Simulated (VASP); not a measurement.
# Si26SnC27 (a cell with a defect) in VASP: further runs, part 2 of 2

VASP 6.6.1. The steps go on from the part before.

### Step 3. Single point, PBE

INCAR

```
SYSTEM = Si26SnC27
ALGO     = Normal         ! electronic algorithm
EDIFF    = 1E-7           ! SCF threshold, eV
ENCUT    = 520            ! plane-wave cutoff, eV
GGA      = PE             ! functional
ISIF     = 2              ! what is computed and relaxed
ISMEAR   = -1             ! smearing method
LASPH    = .True.         ! aspherical terms in the spheres
LCHARG   = .False.        ! write CHGCAR
LREAL    = Auto         
LWAVE    = .False.        ! write WAVECAR
NBANDS   = 146            ! bands
NELM     = 100            ! most SCF steps
PREC     = Accurate       ! precision mode
SIGMA    = 0.01           ! smearing width, eV
```

KPOINTS

```
k-points
0
Gamma
  3 3 3
  0 0 0
```

POSCAR

```
Si26SnC27
1.0
    0.0000000000      6.5370000000      6.5370000000
    6.5370000000      0.0000000000      6.5370000000
    6.5370000000      6.5370000000      0.0000000000
Sn Si C
1 26 27
Direct
    0.0000000000      0.0000000000      0.0000000000
    0.0006218388      0.0006218388      0.3360476746
    0.0006218388      0.0006218388      0.6627086477
    0.0006218388      0.3360476746      0.0006218388
    0.0001722707      0.3332759098      0.3332759098
    0.0006218388      0.3360476746      0.6627086477
    0.0006218388      0.6627086477      0.0006218388
    0.0006218388      0.6627086477      0.3360476746
   -0.0000158620      0.6666719540      0.6666719540
    0.3360476746      0.0006218388      0.0006218388
    0.3332759098      0.0001722707      0.3332759098
    0.3360476746      0.0006218388      0.6627086477
    0.3332759098      0.3332759098      0.0001722707
    0.3332759098      0.3332759098      0.3332759098
    0.3333152372      0.3333152372      0.6666847628
    0.3360476746      0.6627086477      0.0006218388
    0.3333152372      0.6666847628      0.3333152372
    0.3333152372      0.6666847628      0.6666847628
    0.6627086477      0.0006218388      0.0006218388
    0.6627086477      0.0006218388      0.3360476746
    0.6666719540     -0.0000158620      0.6666719540
    0.6627086477      0.3360476746      0.0006218388
    0.6666847628      0.3333152372      0.3333152372
    0.6666847628      0.3333152372      0.6666847628
    0.6666719540      0.6666719540     -0.0000158620
    0.6666847628      0.6666847628      0.3333152372
    0.6666719540      0.6666719540      0.6666719540
    0.0916209748      0.0916209748      0.0916209748
    0.0835473865      0.0835473865      0.4164526135
    0.0916209748      0.0916209748      0.7251370755
    0.0835473865      0.4164526135      0.0835473865
    0.0835473865      0.4164526135      0.4164526135
    0.0831877495      0.4164021191      0.7502050657
    0.0916209748      0.7251370755      0.0916209748
    0.0831877495      0.7502050657      0.4164021191
    0.0831877495      0.7502050657      0.7502050657
    0.4164526135      0.0835473865      0.0835473865
    0.4164526135      0.0835473865      0.4164526135
    0.4164021191      0.0831877495      0.7502050657
    0.4164526135      0.4164526135      0.0835473865
    0.4166494027      0.4166494027      0.4166494027
    0.4166494027      0.4166494027      0.7500517920
    0.4164021191      0.7502050657      0.0831877495
    0.4166494027      0.7500517920      0.4166494027
    0.4164021191      0.7502050657      0.7502050657
    0.7251370755      0.0916209748      0.0916209748
    0.7502050657      0.0831877495      0.4164021191
    0.7502050657      0.0831877495      0.7502050657
    0.7502050657      0.4164021191      0.0831877495
    0.7500517920      0.4166494027      0.4166494027
    0.7502050657      0.4164021191      0.7502050657
    0.7502050657      0.7502050657      0.0831877495
    0.7502050657      0.7502050657      0.4164021191
    0.7500000000      0.7500000000      0.7500000000
```

Potentials or basis: VASP PAW PBE potentials, release 64 (Sn_d, Si, C).

On the command line:

```
> cat potpaw_PBE.64/Sn_d/POTCAR potpaw_PBE.64/Si/POTCAR potpaw_PBE.64/C/POTCAR > POTCAR
> mpirun -np 1 vasp_std > vasp.out
```

OUTCAR:

```text
SYSTEM = Si26SnC27
   EDIFF = 1E-7
   ENCUT = 520
   GGA = PE
   ISIF = 2
   ISMEAR = -1
   LASPH = .True.
   LREAL = Auto
   NELM = 100
   PREC = Accurate

 ion  position               nearest neighbor table
   1  0.000  0.000  0.000-  28 2.07  30 2.07  34 2.07  46 2.07   4 3.11  10 3.11   2 3.11  20 3.11
                            22 3.11   8 3.11   6 3.11  12 3.11  16 3.11   3 3.11   7 3.11  19 3.11
   2  0.001  0.001  0.336-  28 1.85  29 1.86  35 1.89  47 1.89   3 3.02   5 3.06  11 3.06   9 3.07
                            21 3.07  17 3.08  23 3.08   4 3.10  10 3.10   1 3.11   8 3.12  20 3.12
   3  0.001  0.001  0.663-  30 1.85  29 1.86  36 1.89  48 1.89   2 3.02   5 3.06  11 3.06   9 3.07
                            21 3.07  18 3.08  24 3.08  12 3.10   6 3.10   1 3.11   7 3.12  19 3.12
   4  0.001  0.336  0.001-  28 1.85  31 1.86  33 1.89  49 1.89   7 3.02   5 3.06  13 3.06   9 3.07
                            25 3.07  23 3.08  15 3.08   2 3.10  10 3.10   1 3.11   6 3.12  22 3.12
   5  0.000  0.333  0.333-  32 1.89  31 1.89  29 1.89  50 1.89   6 3.06   8 3.06   7 3.06   3 3.06
                             4 3.06   2 3.06  13 3.08  14 3.08  11 3.08  24 3.08  26 3.08  23 3.08
   6  0.001  0.336  0.663-  30 1.85  32 1.86  51 1.89  33 1.89   8 3.02   5 3.06  14 3.06  27 3.07
                             9 3.07  24 3.08  15 3.08   3 3.10  12 3.10   1 3.11   4 3.12  22 3.12
   7  0.001  0.663  0.001-  34 1.85  31 1.86  52 1.89  36 1.89   4 3.02   5 3.06  13 3.06   9 3.07
[... 855 lines left out ...]
------------------------ aborting loop because EDIFF is reached ----------------------------------------

  FORCE on cell =-STRESS in cart. coord.  units (eV):
  Direction    XX          YY          ZZ          XY          YZ          ZX
  --------------------------------------------------------------------------------------
  -------------------------------------------------------------------------------------
  Total       25.0845415     25.0845415     25.0845415      0.0000000     -0.0000000      0.0000000
  in kB       71.9368307     71.9368307     71.9368307      0.0000000     -0.0000000      0.0000000
  external PRESSURE =      71.9368307 kB  Pullay stress =       0.0000000 kB

 VOLUME and BASIS-vectors are now :
 -----------------------------------------------------------------------------
  energy-cutoff  :      520.00
  volume of cell :      558.68
      direct lattice vectors                 reciprocal lattice vectors
     0.000000000  6.537000000  6.537000000    -0.076487685  0.076487685  0.076487685
     6.537000000  0.000000000  6.537000000     0.076487685 -0.076487685  0.076487685
     6.537000000  6.537000000  0.000000000     0.076487685  0.076487685 -0.076487685

 POSITION                                       TOTAL-FORCE (eV/Angst)
 -----------------------------------------------------------------------------------
      0.00000      0.00000      0.00000        -0.000000     -0.000000     -0.000000
      2.20081      2.20081      0.00813         0.001944      0.001944      0.009010
      4.33619      4.33619      0.00813        -0.001944     -0.001944      0.009010
      2.20081      0.00813      2.20081         0.001944      0.009010      0.001944
      4.35725      2.17975      2.17975         0.001569     -0.001569     -0.001569
      6.52887      4.33619      2.20081        -0.009010     -0.001944      0.001944
[... 46 lines left out ...]
      7.62611      7.62611      9.80818        -0.001056     -0.001056      0.007055
      9.80550      9.80550      9.80550        -0.000000     -0.000000     -0.000000
 -----------------------------------------------------------------------------------
    total drift:                               -0.000001     -0.000001     -0.000001

  FREE ENERGIE OF THE ION-ELECTRON SYSTEM (eV)
  ---------------------------------------------------
  free  energy   TOTEN  =      -401.6218814700 eV

  energy  without entropy=     -401.6218814700  energy(sigma->0) =     -401.62188147
```

Wall time 9.3 min (1 thread of Intel Xeon 6975P-C (Granite Rapids), shared host); peak memory 0.79 GiB.

What came out:

```yaml
Free_energy: -401.6219 eV
Pressure: 7.2 GPa
Largest_force: 0.021 eV/Å
Band_gap_on_the_k_mesh: 1.46 eV
```

Forces in eV/Å, atoms in the order of the input:
```
Sn   0.000  0.000  0.000
Si   0.002  0.002  0.009
Si  -0.002 -0.002  0.009
Si   0.002  0.009  0.002
Si   0.002 -0.002 -0.002
Si  -0.009 -0.002  0.002
Si  -0.002  0.009 -0.002
Si  -0.009  0.002 -0.002
Si   0.004 -0.004 -0.004
Si   0.009  0.002  0.002
Si  -0.002  0.002 -0.002
Si  -0.002 -0.009  0.002
Si  -0.002 -0.002  0.002
Si   0.002  0.002  0.002
Si   0.000  0.000 -0.001
Si  -0.002  0.002 -0.009
Si   0.000 -0.001  0.000
Si   0.001  0.000  0.000
Si   0.009 -0.002 -0.002
Si   0.002 -0.009 -0.002
Si  -0.004  0.004 -0.004
Si   0.002 -0.002 -0.009
Si  -0.001  0.000  0.000
Si   0.000  0.001  0.000
Si  -0.004 -0.004  0.004
Si   0.000  0.000  0.001
Si   0.004  0.004  0.004
C   -0.010 -0.010 -0.010
C    0.000  0.000 -0.021
C    0.010  0.010 -0.010
C    0.000 -0.021  0.000
C    0.021  0.000  0.000
C   -0.001  0.001 -0.007
C    0.010 -0.010  0.010
C   -0.001 -0.007  0.001
C    0.007  0.001  0.001
C   -0.021  0.000  0.000
C    0.000  0.021  0.000
C    0.001 -0.001 -0.007
C    0.000  0.000  0.021
C   -0.003 -0.003 -0.003
C    0.003  0.003 -0.003
C    0.001 -0.007 -0.001
C    0.003 -0.003  0.003
C    0.007 -0.001 -0.001
C   -0.010  0.010  0.010
C   -0.007 -0.001  0.001
C    0.001  0.007  0.001
C   -0.007  0.001 -0.001
C   -0.003  0.003  0.003
C   -0.001  0.007 -0.001
C    0.001  0.001  0.007
C   -0.001 -0.001  0.007
C    0.000  0.000  0.000
```

Caveat: spin-orbit coupling is left out, which moves the levels of the heavy elements.
